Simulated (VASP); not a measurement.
# CaO (Fm-3m) in VASP: a series of runs, part 2 of 2

VASP 6.6.1.

### 3 Relaxation of volume and atoms at fixed shape, PBEsol

This run uses another cell than the first one, of 13.55 Å³/atom.

File INCAR:

```
PREC = Accurate
ENCUT = 600
EDIFF = 1E-6
ISMEAR = -1
SIGMA = 0.05
LREAL = Auto
LASPH = True
NELM = 100
ALGO = Normal
ISIF = 8
LWAVE = False
LCHARG = False
GGA = PS
IBRION = 2
NSW = 100
EDIFFG = -0.03
LUSENCCL = False
```

File KPOINTS:

```
Automatic mesh
0
Gamma
  1 1 1
  0.5 0.5 0.5
```

File POSCAR:

```
CaO
1.0
    9.5352000000      0.0000000000      0.0000000000
    0.0000000000      9.5352000000      0.0000000000
    0.0000000000      0.0000000000      9.5352000000
O Ca
32 32
Direct
    0.2500000000      0.0000000000      0.0000000000
    0.2500000000      0.0000000000      0.5000000000
    0.2500000000      0.5000000000      0.0000000000
    0.2500000000      0.5000000000      0.5000000000
    0.7500000000      0.0000000000      0.0000000000
    0.7500000000      0.0000000000      0.5000000000
    0.7500000000      0.5000000000      0.0000000000
    0.7500000000      0.5000000000      0.5000000000
    0.0000000000      0.2500000000      0.0000000000
    0.0000000000      0.2500000000      0.5000000000
    0.0000000000      0.7500000000      0.0000000000
    0.0000000000      0.7500000000      0.5000000000
    0.5000000000      0.2500000000      0.0000000000
    0.5000000000      0.2500000000      0.5000000000
    0.5000000000      0.7500000000      0.0000000000
    0.5000000000      0.7500000000      0.5000000000
    0.0000000000      0.0000000000      0.2500000000
    0.0000000000      0.0000000000      0.7500000000
    0.0000000000      0.5000000000      0.2500000000
    0.0000000000      0.5000000000      0.7500000000
    0.5000000000      0.0000000000      0.2500000000
    0.5000000000      0.0000000000      0.7500000000
    0.5000000000      0.5000000000      0.2500000000
    0.5000000000      0.5000000000      0.7500000000
    0.2500000000      0.2500000000      0.2500000000
    0.2500000000      0.2500000000      0.7500000000
    0.2500000000      0.7500000000      0.2500000000
    0.2500000000      0.7500000000      0.7500000000
    0.7500000000      0.2500000000      0.2500000000
    0.7500000000      0.2500000000      0.7500000000
    0.7500000000      0.7500000000      0.2500000000
    0.7500000000      0.7500000000      0.7500000000
    0.0000000000      0.0000000000      0.0000000000
    0.0000000000      0.0000000000      0.5000000000
    0.0000000000      0.5000000000      0.0000000000
    0.0000000000      0.5000000000      0.5000000000
    0.5000000000      0.0000000000      0.0000000000
    0.5000000000      0.0000000000      0.5000000000
    0.5000000000      0.5000000000      0.0000000000
    0.5000000000      0.5000000000      0.5000000000
    0.2500000000      0.2500000000      0.0000000000
    0.2500000000      0.2500000000      0.5000000000
    0.2500000000      0.7500000000      0.0000000000
    0.2500000000      0.7500000000      0.5000000000
    0.7500000000      0.2500000000      0.0000000000
    0.7500000000      0.2500000000      0.5000000000
    0.7500000000      0.7500000000      0.0000000000
    0.7500000000      0.7500000000      0.5000000000
    0.2500000000      0.0000000000      0.2500000000
    0.2500000000      0.0000000000      0.7500000000
    0.2500000000      0.5000000000      0.2500000000
    0.2500000000      0.5000000000      0.7500000000
    0.7500000000      0.0000000000      0.2500000000
    0.7500000000      0.0000000000      0.7500000000
    0.7500000000      0.5000000000      0.2500000000
    0.7500000000      0.5000000000      0.7500000000
    0.0000000000      0.2500000000      0.2500000000
    0.0000000000      0.2500000000      0.7500000000
    0.0000000000      0.7500000000      0.2500000000
    0.0000000000      0.7500000000      0.7500000000
    0.5000000000      0.2500000000      0.2500000000
    0.5000000000      0.2500000000      0.7500000000
    0.5000000000      0.7500000000      0.2500000000
    0.5000000000      0.7500000000      0.7500000000
```

Potentials or basis: VASP PAW PBE potentials, release 64 (O, Ca_sv).

Started as:

```console
> cat potpaw_PBE.64/O/POTCAR potpaw_PBE.64/Ca_sv/POTCAR > POTCAR
> mpirun -np 1 vasp_std > vasp.out
```

OUTCAR:

```text
PREC = Accurate
   ENCUT = 600
   EDIFF = 1E-6
   ISMEAR = -1
   LREAL = Auto
   LASPH = True
   NELM = 100
   ISIF = 8
   GGA = PS
   IBRION = 2
   NSW = 100
   EDIFFG = -0.03

 ion  position               nearest neighbor table
   1  0.250  0.000  0.000-  33 2.38  37 2.38  41 2.38  43 2.38  49 2.38  50 2.38
   2  0.250  0.000  0.500-  34 2.38  38 2.38  42 2.38  44 2.38  49 2.38  50 2.38
   3  0.250  0.500  0.000-  35 2.38  39 2.38  41 2.38  43 2.38  51 2.38  52 2.38
   4  0.250  0.500  0.500-  36 2.38  40 2.38  42 2.38  44 2.38  51 2.38  52 2.38
   5  0.750  0.000  0.000-  33 2.38  37 2.38  45 2.38  47 2.38  53 2.38  54 2.38
   6  0.750  0.000  0.500-  34 2.38  38 2.38  46 2.38  48 2.38  53 2.38  54 2.38
[... 56 lines left out ...]
  63  0.500  0.750  0.250-  15 2.38  16 2.38  21 2.38  23 2.38  27 2.38  31 2.38
  64  0.500  0.750  0.750-  15 2.38  16 2.38  22 2.38  24 2.38  28 2.38  32 2.38

  LATTYP: Found a simple cubic cell.
 ALAT       =     9.5352000000

  Lattice vectors:

 A1 = (   9.5352000000,   0.0000000000,   0.0000000000)
 A2 = (   0.0000000000,   9.5352000000,   0.0000000000)
 A3 = (   0.0000000000,   0.0000000000,   9.5352000000)

Analysis of symmetry for initial positions (statically):
=====================================================================
 Subroutine PRICEL returns following result:

  LATTYP: Found a face centered cubic cell.
 ALAT       =     4.7676000000

  Lattice vectors:

 A1 = (   2.3838000000,  -2.3838000000,   0.0000000000)
 A2 = (   2.3838000000,   0.0000000000,   2.3838000000)
 A3 = (   0.0000000000,  -2.3838000000,   2.3838000000)

  32 primitive cells build up your supercell.

 Routine SETGRP: Setting up the symmetry group for a
[... 241 lines left out ...]
      4.76760      7.15140      7.15140         0.000000      0.000000     -0.000000
 -----------------------------------------------------------------------------------
    total drift:                                0.000000     -0.000000     -0.000000

  FREE ENERGIE OF THE ION-ELECTRON SYSTEM (eV)
  ---------------------------------------------------
  free  energy   TOTEN  =      -431.8685670354 eV

  energy  without entropy=     -431.8685670353  energy(sigma->0) =     -431.86856704

--------------------------------------- Ionic step        2  -------------------------------------------

 number of electron     512.0000125 magnetization

 Free energy of the ion-electron system (eV)
  ---------------------------------------------------
  ext. energy  EPLUGINS =         0.00000000
  ---------------------------------------------------
  free energy    TOTEN  =      -431.87542568 eV

  energy without entropy =     -431.87542568  energy(sigma->0) =     -431.87542568

 E-fermi :   3.0872     XC(G=0): -10.8944

 val. band max:        1.6268443823   @ k =   0.5000   0.5000   0.5000
 cond. band min:       7.7070669962   @ k =   0.5000   0.5000   0.5000
 fundamental gap:      6.0802226139
 Fermi energy:         3.0871567866

 k-point     1 :       0.5000    0.5000    0.5000
  band No.  band energies     occupation
      1     -34.8053      2.00000
      2     -34.8053      2.00000
      3     -34.8053      2.00000
      4     -34.8053      2.00000
      5     -34.8053      2.00000
      6     -34.8053      2.00000
[... 260 lines left out ...]
    267       7.7071      0.00000
    268       7.7071      0.00000
 [bands above 268 left out]

------------------------ aborting loop because EDIFF is reached ----------------------------------------

  FORCE on cell =-STRESS in cart. coord.  units (eV):
  Direction    XX          YY          ZZ          XY          YZ          ZX
  --------------------------------------------------------------------------------------
  -------------------------------------------------------------------------------------
  Total        1.2857607      1.2857607      1.2857607      0.0000000      0.0000000      0.0000000
  in kB        2.3933784      2.3933784      2.3933784      0.0000000      0.0000000      0.0000000
  external PRESSURE =       2.3933784 kB  Pullay stress =       0.0000000 kB

 VOLUME and BASIS-vectors are now :
 -----------------------------------------------------------------------------
  energy-cutoff  :      600.00
  volume of cell :      860.71
      direct lattice vectors                 reciprocal lattice vectors
     9.512319976  0.000000000  0.000000000     0.105126825  0.000000000  0.000000000
     0.000000000  9.512319976  0.000000000     0.000000000  0.105126825  0.000000000
     0.000000000  0.000000000  9.512319976     0.000000000  0.000000000  0.105126825

 POSITION                                       TOTAL-FORCE (eV/Angst)
 -----------------------------------------------------------------------------------
      2.37808      9.51232      0.00000         0.000000     -0.000000     -0.000000
      2.37808      0.00000      4.75616         0.000000     -0.000000      0.000000
      2.37808      4.75616      0.00000        -0.000000      0.000000     -0.000000
      2.37808      4.75616      4.75616         0.000000      0.000000     -0.000000
      7.13424      9.51232      0.00000        -0.000000      0.000000     -0.000000
      7.13424      9.51232      4.75616        -0.000000     -0.000000     -0.000000
[... 56 lines left out ...]
      4.75616      7.13424      2.37808         0.000000     -0.000000     -0.000000
      4.75616      7.13424      7.13424        -0.000000     -0.000000     -0.000000
 -----------------------------------------------------------------------------------
    total drift:                                0.000000     -0.000000     -0.000000

  FREE ENERGIE OF THE ION-ELECTRON SYSTEM (eV)
  ---------------------------------------------------
  free  energy   TOTEN  =      -431.8754256777 eV

  energy  without entropy=     -431.8754256777  energy(sigma->0) =     -431.87542568

 reached required accuracy - stopping structural energy minimisation
```

Wall time 3.1 min (1 × NVIDIA H100 80GB with 1 thread of AMD EPYC 7R13 (Zen 3), shared host); peak memory 1.8 GiB.

What came out:

```
Free energy                           : -431.8754 eV
Relaxed volume                        : 13.45 Å³/atom
Relaxed cell                          : a = 9.512 Å, b = 9.512 Å, c = 9.512 Å, α = 90.00°, β = 90.00°, γ = 90.00°
Space group after relaxing (to 0.1 Å) : Fm-3m (No. 225)
Energy gained by relaxing             : 0.1 meV/atom
Ionic steps                           : 2
Pressure after relaxing               : 0.2 GPa
Band gap on the k mesh                : 6.08 eV
```

Step by step:
| step | energy change (eV) | largest force (eV/Å) | pressure (GPa) | volume (Å³) |
| --- | --- | --- | --- | --- |
| 1 | 0.0000 | 0.0000 | -0.59 | 866.94 |
| 2 | -0.0069 | 0.0000 | 0.24 | 860.71 |

Levels at points of the mesh, in eV from the valence-band top:
| k point | band 253 | band 254 | band 255 | band 256 | band 257 | band 258 | band 259 | band 260 |
| --- | --- | --- | --- | --- | --- | --- | --- | --- |
| (0.50, 0.50, 0.50) | 0.00 | 0.00 | 0.00 | 0.00 | 6.08 | 6.08 | 6.08 | 6.08 |

Caveat: the k points lie up to 0.66 Å⁻¹ apart in the final cell; the PAW data sets were made with another functional, which shifts forces and pressure a little; a shifted mesh leaves out Γ, where band edges can lie.

### 4 Single point, HSE06

Edit POSCAR of step 3 so:

```diff
@@ -2,5 +2,5 @@
 1.0
-    9.5352000000      0.0000000000      0.0000000000
-    0.0000000000      9.5352000000      0.0000000000
-    0.0000000000      0.0000000000      9.5352000000
+    9.5037050000      0.0000000000      0.0000000000
+    0.0000000000      9.5037050000      0.0000000000
+    0.0000000000      0.0000000000      9.5037050000
 O Ca
```

File INCAR.step1:

```
SYSTEM = CaO
PREC = Accurate ; ENCUT = 520
EDIFF = 1E-5 ; ISMEAR = -1
SIGMA = 0.05 ; LREAL = Auto
LASPH = .TRUE. ; NELM = 60
ALGO = Normal ; ISIF = 2
LWAVE = .TRUE. ; LCHARG = .FALSE.
NBANDS = 294 ; GGA = PE
LUSENCCL = .FALSE.
```

File INCAR.step2:

```
SYSTEM = CaO
PREC = Accurate ; ENCUT = 520
EDIFF = 1E-7 ; ISMEAR = -1
SIGMA = 0.05 ; LREAL = Auto
LASPH = .TRUE. ; NELM = 60
ALGO = Normal ; ISIF = 2
LWAVE = .FALSE. ; LCHARG = .FALSE.
GGA = PE ; LHFCALC = .TRUE.
HFSCREEN = 0.2079 ; PRECFOCK = Fast
NBANDS = 294 ; ISTART = 1
LUSENCCL = .FALSE.
```

File KPOINTS:

```
regular mesh
0
G
  1 1 1
  0 0 0
```

Started as:

```console
> cat potpaw_PBE.64/O/POTCAR potpaw_PBE.64/Ca_sv/POTCAR > POTCAR
> cp INCAR.step1 INCAR
> mpirun -np 1 vasp_gam > vasp.out
> cp INCAR.step2 INCAR
> mpirun -np 1 vasp_gam > vasp.out
```

It took 13 min on 1 × NVIDIA H100 80GB with 1 thread of AMD EPYC 7R13 (Zen 3), shared host; peak memory 1.6 GiB.

It converged, with:

```
Free energy            : -473.6823 eV
Pressure               : 5.4 GPa
Band gap on the k mesh : 5.27 eV
```

Levels at points of the mesh, in eV from the valence-band top:
```tsv
k point	band 252	band 253	band 254	band 255	band 256	band 257	band 258	band 259	band 260	band 261
(0.00, 0.00, 0.00)	-0.32	-0.32	0.00	0.00	0.00	5.27	5.27	5.27	6.47	6.47
```

Caveat: the k points lie up to 0.66 Å⁻¹ apart; the PAW data sets were made with another functional, which shifts forces and pressure a little; an odd mesh through Γ misses points on the zone boundary, where band edges can lie.

### 5 Overview

| task | level | cell | k mesh | cutoff (eV) | grid for exact exchange (PRECFOCK) | share of exact exchange | screening parameter | gap on the mesh (eV) | pressure (GPa) |
| --- | --- | --- | --- | --- | --- | --- | --- | --- | --- |
| single point | PBEsol | a = 9.504 Å, 64 atoms | 1 × 1 × 1, shifted | 520 | - | - | - | 6.09 | 0.7 |
| relaxation of volume and atoms at fixed shape | PBEsol | relaxed from a = 9.535 Å, 64 atoms | 1 × 1 × 1, shifted | 600 | - | - | - | 6.08 | 0.2 |
| single point | HSE06 | a = 9.504 Å, 64 atoms | 1 × 1 × 1 | 520 | Fast | 0.25 | 0.2079 1/Å | 5.27 | 5.4 |

Alike in all rows: potentials or basis VASP PAW PBE potentials, release 64 (O, Ca_sv); no spin polarisation; smearing fermi-dirac 0.05 eV.

Caveats: all runs use coarse meshes; the PAW data sets were made with another functional, which shifts forces and pressure a little; a shifted mesh leaves out Γ, where band edges can lie (at least some runs); an odd mesh through Γ misses points on the zone boundary, where band edges can lie (at least some runs).

Absolute energies hang on the potentials; compare differences alone.
